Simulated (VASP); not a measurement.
Hf8HO16 (a cell with a defect): single point with PBE

System: Hf8HO16 (a cell with a defect).

```
Hf O H
1.0
    -3.60477    3.60477    5.26471
     3.60477   -3.60477    5.26471
     3.60477    3.60477   -5.26471
Hf O H
8 16 1
Direct
  0.03957 0.02794 0.55429
  0.03202 0.49933 0.06246
  0.55294 0.05361 0.11386
  0.55759 0.58727 0.58647
  0.02638 0.04550 0.10589
  0.10118 0.58053 0.63070
  0.56749 0.06790 0.58913
  0.54189 0.55634 0.09550
  0.17020 0.44561 0.85187
  0.94885 0.78837 0.14047
  0.49706 0.34746 0.18739
  0.66104 0.94570 0.85404
  0.28845 0.14577 0.54950
  0.40621 0.71104 0.35148
  0.90444 0.22144 0.34966
  0.87924 0.70807 0.70445
  0.17797 0.41969 0.33184
  0.24976 0.90091 0.72773
  0.67128 0.32623 0.58770
  0.68600 0.90829 0.33024
  0.30292 0.96119 0.13575
  0.45172 0.63534 0.82880
  0.95502 0.13714 0.82900
  0.71811 0.36782 0.97672
  0.90813 0.67350 0.37905
```

```json
{"Program": "VASP 6.6.1", "Task": "single point", "Functional": "PBE", "Potentials or basis": "VASP PAW PBE potentials, release 64 (Hf_pv, O, H)", "Cutoff": "520 eV", "k mesh": "1 × 1 × 1", "Occupations": "fermi-dirac, width 0.01 eV", "Spin": "no spin polarisation"}
```

```yaml
Largest_force: 0.097 eV/Å
```

Forces in eV/Å, atoms in the order of the input:
```
Hf  -0.028  0.005  0.012
Hf  -0.044  0.010 -0.055
Hf   0.011 -0.012 -0.040
Hf   0.000  0.005  0.075
Hf  -0.017  0.001 -0.063
Hf   0.008  0.086  0.010
Hf   0.042 -0.009  0.068
Hf  -0.013 -0.032 -0.014
O    0.041  0.004  0.028
O   -0.015  0.064  0.043
O   -0.023  0.032  0.050
O   -0.042  0.053 -0.016
O   -0.070  0.036 -0.057
O    0.004  0.053  0.008
O   -0.044 -0.010 -0.010
O   -0.027  0.030 -0.035
O    0.015 -0.045  0.019
O    0.032 -0.031 -0.035
O    0.033 -0.046 -0.066
O   -0.006 -0.006  0.020
O    0.051 -0.046  0.062
O    0.003 -0.028 -0.035
O    0.036 -0.023  0.037
O    0.003 -0.052  0.049
H    0.049 -0.040 -0.055
```

Levels at points of the mesh, in eV from the Fermi level:
| k point | band 87 | band 88 | band 89 | band 90 | band 91 | band 92 |
| --- | --- | --- | --- | --- | --- | --- |
| (0.00, 0.00, 0.00) | -0.71 | -0.64 | -0.36 | 4.06 | 4.11 | 4.42 |

It took 100 s on 1 thread of Intel(R) Xeon(R) Processor (Emerald Rapids) (shared host), peak memory 0.42 GiB.

Caveat: the k points lie up to 1.06 Å⁻¹ apart, too coarse for converged energies, forces and pressures; the cell carries a net charge on a neutralising background, which shifts energy and pressure; the cell is charged against a uniform background, so pressure and absolute levels hang on convention; spin-orbit coupling is left out, which moves the levels of the heavy elements.
